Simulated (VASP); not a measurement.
Wanted: the native input for a VASP 6.6.1 run.

```
Task                   : single point
Functional             : PBE
Potentials or basis    : VASP PAW PBE potentials, release 64 (Mo_sv, W_sv, C)
Cutoff                 : 600 eV
k mesh                 : 4 × 4 × 4
Occupations            : gaussian, width 0.2 eV
Spin                   : no spin polarisation
Dipole correction      : no
Further INCAR settings : ALGO = Normal; EDIFF = 1e-06; NBANDS = 71
```

The structure of MoW2C4 lies in POSCAR:

```
MoW2C4
1.0
    2.1434036160     -2.1434587830     -4.3057512286
    2.1437187464     -2.1439773634      4.3064544504
   -4.2802543783     -4.2806122730      0.0002350710
Mo W C
2 4 8
Direct
    0.0338981989      1.0338802536      1.0053402382
    0.4662530461      0.4662622710      0.5053170856
   -0.0252936289      0.5060295462      0.7478579650
    0.5253208643     -0.0059906014      0.2479196506
    0.5060310538      0.9747180003      0.7478559089
    0.9939793309      0.5253136013      0.2478977445
    0.7562929312      0.2469712470      0.4991984568
    0.2530522106      0.7437332742      0.9991924403
    0.7437407397      0.2530180420     -0.0008117490
    0.2469535065      0.7562769900      0.4991920442
    0.2480073467      0.2480130549      0.7490575317
    0.7538970245      0.7539021428      0.2512406882
    0.7459878695      0.7459928393      0.7514431784
    0.2518795061      0.2518793386      0.2492988163
```

One way to write it, as run:

INCAR

```
SYSTEM = MoW2C4
ALGO = Normal
EDIFF = 1E-6
ENCUT = 600
GGA = PE
GGA_COMPAT = .False.
ISIF = 2
ISMEAR = 0
LASPH = .True.
LCHARG = .True.
LELF = .True.
LREAL = .False.
LVHAR = .True.
LWAVE = .False.
NBANDS = 71
NELM = 120
PREC = Accurate
SIGMA = 0.2
```

KPOINTS

```
k-points
0
Gamma
  4 4 4
  0 0 0
```

Potentials or basis: VASP PAW PBE potentials, release 64 (Mo_sv, W_sv, C).

The run is started by

```bash
$ cat potpaw_PBE.64/Mo_sv/POTCAR potpaw_PBE.64/W_sv/POTCAR potpaw_PBE.64/C/POTCAR > POTCAR
$ mpirun -np 1 vasp_std > vasp.out
```

It gave:

```
Pressure               : 0.6 GPa
Largest force          : 0.023 eV/Å
Band gap on the k mesh : zero (bands 58 and 59 overlap by 1.11 eV)
```

Caveat: spin-orbit coupling is left out, which moves the levels of the heavy elements.

Run time: 8.5 min on 1 thread of Oxide Virtual Turin-like Processor, with other jobs on the host, peak memory 0.5 GiB.
